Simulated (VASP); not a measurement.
# Ta (P6_3/mmc) in VASP: further runs

Runs on Ta. Level: LDA. Tasks: single point.

All numbers are computed with VASP 6.6.1; they aren't measurements. Logs are shortened: lines on timing, memory, paths and dates and some standing lists are left out, and cuts for length are marked.

## 1. The cell of the first run

The structure is hexagonal, space group P6_3/mmc (No. 194). The conventional cell has a = 2.900 Å, b = 2.900 Å, c = 5.166 Å, α = 90.00°, β = 90.00°, γ = 120.00°. Ta (site symmetry -6m2) has 12 Ta at 2.90 to 3.08 Å within 3.8 Å.

This isn't the form of Ta at room conditions, which is bcc.

## 2. Single point, LDA

INCAR reads:

```
PREC     = Accurate       # precision mode
ENCUT    = 500            # plane-wave cutoff, eV
EDIFF    = 1E-6           # SCF threshold, eV
ISMEAR   = -1             # smearing method
SIGMA    = 0.05           # smearing width, eV
LREAL    = F              # projectors in reciprocal space
LASPH    = T              # aspherical terms in the spheres
NELM     = 120            # most SCF steps
ALGO     = Normal         # electronic algorithm
ISIF     = 2              # what is computed and relaxed
LWAVE    = F              # write WAVECAR
LCHARG   = F              # write CHGCAR
GGA      = CA             # functional
NBANDS   = 18             # bands
GGA_COMPAT= F
```

KPOINTS reads:

```
regular mesh
0
Gamma
  11 11 6
```

POSCAR reads:

```
Ta
1.0
    2.9003720000      0.0000000000      0.0000000000
   -1.4501860000      2.5117960000      0.0000000000
    0.0000000000      0.0000000000      5.1662740000
Ta
2
Direct
    0.6666666667      0.3333333333      0.7500000000
    0.3333333333      0.6666666667      0.2500000000
```

Potentials or basis: VASP PAW LDA potentials, release 64 (Ta_pv).

Started as:

```console
$ cat potpaw_LDA.64/Ta_pv/POTCAR > POTCAR
$ mpirun -np 1 vasp_std > vasp.out
```

OUTCAR:

```text
PREC = Accurate
   ENCUT = 500
   EDIFF = 1E-6
   ISMEAR = -1
   LREAL = F
   LASPH = T
   NELM = 120
   ISIF = 2
   GGA = CA

 ion  position               nearest neighbor table
   1  0.667  0.333  0.750-   2 3.08   2 3.08   2 3.08   2 3.08   2 3.08   2 3.08
   2  0.333  0.667  0.250-   1 3.08   1 3.08   1 3.08   1 3.08   1 3.08   1 3.08

  LATTYP: Found a hexagonal cell.
 ALAT       =     2.9003720000
 C/A-ratio  =     1.7812453023

  Lattice vectors:

 A1 = (   2.9003720000,   0.0000000000,   0.0000000000)
 A2 = (  -1.4501860000,   2.5117960000,   0.0000000000)
 A3 = (   0.0000000000,   0.0000000000,   5.1662740000)

Analysis of symmetry for initial positions (statically):
=====================================================================
 Subroutine PRICEL returns:
 Original cell was already a primitive cell.

 Routine SETGRP: Setting up the symmetry group for a
 hexagonal supercell.

 Subroutine GETGRP returns: Found 24 space group operations
 (whereof 12 operations were pure point group operations)
 out of a pool of 24 trial point group operations.

The static configuration has the point symmetry D_3d.
 The point group associated with its full space group is D_6h.

Analysis of symmetry for dynamics (positions and initial velocities):
=====================================================================
 Subroutine PRICEL returns:
 Original cell was already a primitive cell.

 Routine SETGRP: Setting up the symmetry group for a
 hexagonal supercell.

 Subroutine GETGRP returns: Found 24 space group operations
 (whereof 12 operations were pure point group operations)
 out of a pool of 24 trial point group operations.

The dynamic configuration has the point symmetry D_3d.
 The point group associated with its full space group is D_6h.

 Subroutine INISYM returns: Found 24 space group operations
 (whereof 12 operations are pure point group operations),
 and found     1 'primitive' translations

----------------------------------------------------------------------------------------

                                     Primitive cell

  volume of cell :      37.6370

  direct lattice vectors                    reciprocal lattice vectors
     2.900372000  0.000000000  0.000000000     0.344783359  0.199060752  0.000000000
    -1.450186000  2.511796000  0.000000000     0.000000000  0.398121503  0.000000000
     0.000000000  0.000000000  5.166274000     0.000000000  0.000000000  0.193563098

  length of vectors
     2.900372000  2.900372145  5.166274000     0.398121523  0.398121503  0.193563098

  position of ions in fractional coordinates (direct lattice)
     0.666666667  0.333333333  0.750000000
     0.333333333  0.666666667  0.250000000

  ion indices of the primitive-cell ions
   primitive index   ion index
                 1           1
                 2           2

----------------------------------------------------------------------------------------

 KPOINTS: regular mesh

Automatic generation of k-mesh.
 Grid dimensions read from file:
 generate k-points for:   11   11    6

 Generating k-lattice:

  Cartesian coordinates                     Fractional coordinates (reciprocal lattice)
     0.031343942  0.018096432  0.000000000     0.090909091  0.000000000  0.000000000
     0.000000000  0.036192864  0.000000000     0.000000000  0.090909091  0.000000000
     0.000000000  0.000000000  0.032260516     0.000000000  0.000000000  0.166666667

  Length of vectors
     0.036192866  0.036192864  0.032260516

  Shift w.r.t. Gamma in fractional coordinates (k-lattice)
     0.000000000  0.000000000  0.000000000

 Subroutine IBZKPT returns following result:
 ===========================================

 Found     64 irreducible k-points:

 Following reciprocal coordinates:
            Coordinates               Weight
  0.000000  0.000000  0.000000      1.000000
  0.090909  0.000000  0.000000      6.000000
  0.181818  0.000000  0.000000      6.000000
  0.272727 -0.000000  0.000000      6.000000
  0.363636  0.000000  0.000000      6.000000
  0.454545  0.000000  0.000000      6.000000
[... 16 lines left out ...]
  0.090909  0.090909  0.166667     12.000000
  0.181818  0.090909  0.166667     24.000000
 [... further k-points ...]
   k-points           NKPTS =     64   k-points in BZ     NKDIM =     64   number of bands    NBANDS=     18
   number of dos      NEDOS =    301   number of ions     NIONS =      2
   total plane-waves  NPLWV =  23040
   dimension x,y,z NGX =    24 NGY =   24 NGZ =   40
   dimension x,y,z NGXF=    48 NGYF=   48 NGZF=   80
   ions per type =               2
   NGX,Y,Z   is equivalent  to a cutoff of  13.76, 13.76, 12.87 a.u.
   NGXF,Y,Z  is equivalent  to a cutoff of  27.51, 27.51, 25.74 a.u.
 SYSTEM =  unknown system
   PREC   = accura    normal or accurate (medium, high low for compatibility)
   ISTART =      0    job   : 0-new  1-cont  2-samecut
   ICHARG =      2    charge: 1-file 2-atom 10-const
   ISPIN  =      1    spin polarized calculation?
   LNONCOLLINEAR =      F non collinear calculations
   LSORBIT =      F    spin-orbit coupling
   LASPH  =      T    aspherical Exc in radial PAW
   ENCUT  =  500.0 eV  36.75 Ry    6.06 a.u.   5.29  5.29  9.42*2*pi/ulx,y,z
   NELM   =    120;   NELMIN=  2; NELMDL= -5     # of ELM steps
   EDIFF  = 0.1E-05   stopping-criterion for ELM
   LREAL  =      F    real-space projection
   EDIFFG = 0.1E-04   stopping-criterion for IOM
   NSW    =      0    number of steps for IOM
   IBRION =     -1    ionic relax: 0-MD 1-quasi-New 2-CG
   NFREE  =      0    steps in history (QN), initial steepest desc. (CG)
   ISIF   =      2    stress and relaxation
   ISYM   =      2    0-nonsym 1-usesym 2-fastsym
   POTIM  = 0.5000    time-step for ionic-motion
   TEBEG  =    0.0;   TEEND  =   0.0 temperature during run
   PSTRESS=    0.0 pullay stress
   NELECT =      22.0000    total number of electrons
   NUPDOWN=      -1.0000    fix difference up-down
   EMIN   =  10.00;   EMAX   =-10.00  energy-range for DOS
   EFERMI =   0.00;   METHOD = LEGACY
   ISMEAR =    -1;   SIGMA  =   0.05  broadening in eV -4-tet -1-fermi 0-gaus
   EFERMI_NEDOS =   21; number of points for ismear=-14 and -15
   IALGO  =     38    algorithm
   IMIX   =      4    mixing-type and parameters
     AMIX     =   0.40;   BMIX     =  1.00
     AMIX_MAG =   1.60;   BMIX_MAG =  1.00
  volume/ion in A,a.u.               =      18.82       126.99
  Fermi-wavevector in a.u.,A,eV,Ry     =   1.368812  2.586680 25.492516  1.873647
  Thomas-Fermi vector in A             =   2.494743
   LORBIT       =      0    0 simple, 1 ext, 2 COOP (PROOUT), +10 PAW based schemes
   GGA     = CA    functional components
   LHFCALC =     F    Hartree Fock is set to
   AEXX    =    0.0000 exact exchange contribution
   IVDW    =     0    specifies the selected vdW correction
   LEPSILON=     F    determine dielectric tensor
   LRPA    =     F    only Hartree local field effects (RPA)
 non-spin polarized calculation
  energy-cutoff  :      500.00
  volume of cell :       37.64
 maximum number of plane-waves:       968
 NGX is ok and might be reduce to    24

 number of electron      22.0000003 magnetization

 Free energy of the ion-electron system (eV)
  ---------------------------------------------------
  ext. energy  EPLUGINS =         0.00000000
  ---------------------------------------------------
  free energy    TOTEN  =       -24.98680628 eV

  energy without entropy =      -24.97098166  energy(sigma->0) =      -24.97889397

 E-fermi :   5.4456     XC(G=0): -12.5627

 val. band max:        5.4209555638   @ k =   0.1818   0.0000   0.0000
 cond. band min:       5.4533625327   @ k =   0.0909   0.0909   0.1667
 fundamental gap:      0.0324069690
 Fermi energy:         5.4455704365

 k-point     1 :       0.0000    0.0000    0.0000
  band No.  band energies     occupation
      1     -28.9475      2.00000
      2     -28.1220      2.00000
      3     -27.9990      2.00000
      4     -27.9990      2.00000
      5     -27.9156      2.00000
      6     -27.9156      2.00000
[... 10 lines left out ...]
     17      10.4938      0.00000
     18      10.4938      0.00000

 k-point     2 :       0.0909    0.0000    0.0000
  band No.  band energies     occupation
      1     -28.9210      2.00000
      2     -28.1250      2.00000
      3     -28.0850      2.00000
      4     -28.0223      2.00000
      5     -28.0034      2.00000
      6     -27.9314      2.00000
[... 10 lines left out ...]
     17      10.6146      0.00000
     18      11.1564      0.00000

 k-point     3 :       0.1818    0.0000    0.0000
  band No.  band energies     occupation
      1     -28.8465      2.00000
      2     -28.3127      2.00000
      3     -28.2310      2.00000
      4     -28.1363      2.00000
      5     -28.0831      2.00000
      6     -27.9750      2.00000
[... 10 lines left out ...]
     17      10.8017      0.00000
     18      12.4911      0.00000

 k-point     4 :       0.2727   -0.0000    0.0000
  band No.  band energies     occupation
      1     -28.7386      2.00000
      2     -28.6046      2.00000
      3     -28.5142      2.00000
      4     -28.1608      2.00000
      5     -28.1599      2.00000
      6     -28.0332      2.00000
[... 10 lines left out ...]
     17      10.8959      0.00000
     18      13.3633      0.00000

 k-point     5 :       0.3636    0.0000    0.0000
  band No.  band energies     occupation
      1     -28.8656      2.00000
      2     -28.7622      2.00000
      3     -28.6208      2.00000
      4     -28.2284      2.00000
      5     -28.2012      2.00000
      6     -28.0871      2.00000
[... 10 lines left out ...]
     17      10.9052      0.00000
     18      13.1489      0.00000

 k-point     6 :       0.4545    0.0000    0.0000
  band No.  band energies     occupation
      1     -29.0172      2.00000
      2     -28.9050      2.00000
      3     -28.5308      2.00000
      4     -28.2683      2.00000
      5     -28.2449      2.00000
      6     -28.1192      2.00000
[... 10 lines left out ...]
     17      11.8650      0.00000
     18      13.2484      0.00000

 k-point     7 :       0.0909    0.0909    0.0000
  band No.  band energies     occupation
      1     -28.8705      2.00000
      2     -28.2273      2.00000
      3     -28.1755      2.00000
      4     -28.1322      2.00000
      5     -28.0530      2.00000
      6     -27.9724      2.00000
[... 10 lines left out ...]
     17      10.6394      0.00000
     18      12.1913      0.00000

 k-point     8 :       0.1818    0.0909    0.0000
  band No.  band energies     occupation
      1     -28.7790      2.00000
      2     -28.4705      2.00000
      3     -28.4164      2.00000
      4     -28.1503      2.00000
      5     -28.1372      2.00000
      6     -28.0388      2.00000
[... 10 lines left out ...]
     17      10.6397      0.00000
     18      13.5679      0.00000
[... 229 lines left out ...]
     17      10.6547      0.00000
     18      11.7126      0.00000

 k-point    20 :       0.2727   -0.0000    0.1667
  band No.  band energies     occupation
      1     -28.7414      2.00000
      2     -28.5731      2.00000
      3     -28.5235      2.00000
      4     -28.1814      2.00000
      5     -28.1515      2.00000
      6     -28.0417      2.00000
[... 10 lines left out ...]
     17      10.7092      0.00000
     18      12.3147      0.00000

 k-point    21 :       0.3636    0.0000    0.1667
  band No.  band energies     occupation
      1     -28.8849      2.00000
      2     -28.7880      2.00000
      3     -28.5625      2.00000
      4     -28.2190      2.00000
      5     -28.2135      2.00000
      6     -28.0967      2.00000
[... 10 lines left out ...]
     17      10.9707      0.00000
     18      12.5341      0.00000

 k-point    22 :       0.4545    0.0000    0.1667
  band No.  band energies     occupation
      1     -29.0276      2.00000
      2     -28.9276      2.00000
      3     -28.4923      2.00000
      4     -28.2585      2.00000
      5     -28.2482      2.00000
      6     -28.1294      2.00000
[... 10 lines left out ...]
     17      11.8977      0.00000
     18      12.5458      0.00000

 k-point    23 :       0.0909    0.0909    0.1667
  band No.  band energies     occupation
      1     -28.8276      2.00000
      2     -28.2322      2.00000
      3     -28.2183      2.00000
      4     -28.1317      2.00000
      5     -28.0467      2.00000
      6     -27.9789      2.00000
[... 10 lines left out ...]
     17      10.5225      0.00000
     18      11.5780      0.00000

 k-point    24 :       0.1818    0.0909    0.1667
  band No.  band energies     occupation
      1     -28.7556      2.00000
      2     -28.4601      2.00000
      3     -28.4279      2.00000
      4     -28.1813      2.00000
      5     -28.1237      2.00000
      6     -28.0457      2.00000
[... 10 lines left out ...]
     17      10.4759      0.00000
     18      12.3282      0.00000

 [... further k-points ...]

------------------------ aborting loop because EDIFF is reached ----------------------------------------

  FORCE on cell =-STRESS in cart. coord.  units (eV):
  Direction    XX          YY          ZZ          XY          YZ          ZX
  --------------------------------------------------------------------------------------
  -------------------------------------------------------------------------------------
  Total       -2.7703068     -2.7703072     -2.3462657      0.0000000      0.0000000      0.0000000
  in kB     -117.9296328   -117.9296485    -99.8785583      0.0000000      0.0000000      0.0000000
  external PRESSURE =    -111.9126132 kB  Pullay stress =       0.0000000 kB

 VOLUME and BASIS-vectors are now :
 -----------------------------------------------------------------------------
  energy-cutoff  :      500.00
  volume of cell :       37.64
      direct lattice vectors                 reciprocal lattice vectors
     2.900372000  0.000000000  0.000000000     0.344783359  0.199060752  0.000000000
    -1.450186000  2.511796000  0.000000000     0.000000000  0.398121503  0.000000000
     0.000000000  0.000000000  5.166274000     0.000000000  0.000000000  0.193563098

 POSITION                                       TOTAL-FORCE (eV/Angst)
 -----------------------------------------------------------------------------------
      1.45019      0.83727      3.87471         0.000000     -0.000000      0.000000
     -0.00000      1.67453      1.29157        -0.000000      0.000000      0.000000
 -----------------------------------------------------------------------------------
    total drift:                                0.000000     -0.000000      0.000000

  FREE ENERGIE OF THE ION-ELECTRON SYSTEM (eV)
  ---------------------------------------------------
  free  energy   TOTEN  =       -24.9868062824 eV

  energy  without entropy=      -24.9709816641  energy(sigma->0) =      -24.97889397
```

Wall time 26 s (1 thread of Intel Xeon (Emerald Rapids), shared host); peak memory 0.16 GiB.

Results:

```yaml
Free_energy: -24.9868 eV
Pressure: -11.2 GPa
Band_gap_on_the_k_mesh: zero (bands 11 and 12 overlap by 2.23 eV)
```

Stress tensor (GPa, compression positive):
```
-11.79   0.00   0.00
  0.00 -11.79   0.00
  0.00   0.00  -9.99
```

Caveat: the cell stands under tension; spin-orbit coupling is left out, which moves the levels of the heavy elements.

## 3. Single point, LDA

INCAR reads:

```
SYSTEM = Ta
ALGO = Normal
EDIFF = 1E-6
ENCUT = 500
GGA = CA
GGA_COMPAT = .FALSE.
ISIF = 2
ISMEAR = -1
LASPH = .TRUE.
LCHARG = .FALSE.
LREAL = .FALSE.
LWAVE = .FALSE.
NBANDS = 18
NELM = 120
PREC = Accurate
SIGMA = 0.05
```

KPOINTS reads:

```
k-points
0
G
  11 11 6
  0 0 0
```

POSCAR is that of step 2.

Potentials or basis: VASP PAW LDA potentials, release 64 (Ta_pv).

Started as:

```console
$ cat potpaw_LDA.64/Ta_pv/POTCAR > POTCAR
$ mpirun -np 1 vasp_std > vasp.out
```

It took 20 s on 1 thread of Intel Xeon 8481C, shared host; peak memory 0.16 GiB.

The run converged. Its results:

```yaml
Free_energy: -24.9868 eV
Pressure: -11.2 GPa
Band_gap_on_the_k_mesh: zero (bands 11 and 12 overlap by 2.23 eV)
```

Stress tensor (GPa, compression positive):
```
-11.79   0.00   0.00
  0.00 -11.79   0.00
  0.00   0.00  -9.99
```

Levels at points of the mesh, in eV from the Fermi level:
```csv
k point,band 9,band 10,band 11,band 12,band 13,band 14
"(0.00, 0.00, 0.00)",-0.58,0.04,0.57,0.57,1.13,1.13
"(0.00, 0.00, 0.50)",-1.15,-1.15,0.62,0.62,0.62,0.62
```

Caveat: the cell stands under tension; spin-orbit coupling is left out, which moves the levels of the heavy elements.

The gap in the log of VASP goes by the Fermi energy; the results here count the filled bands.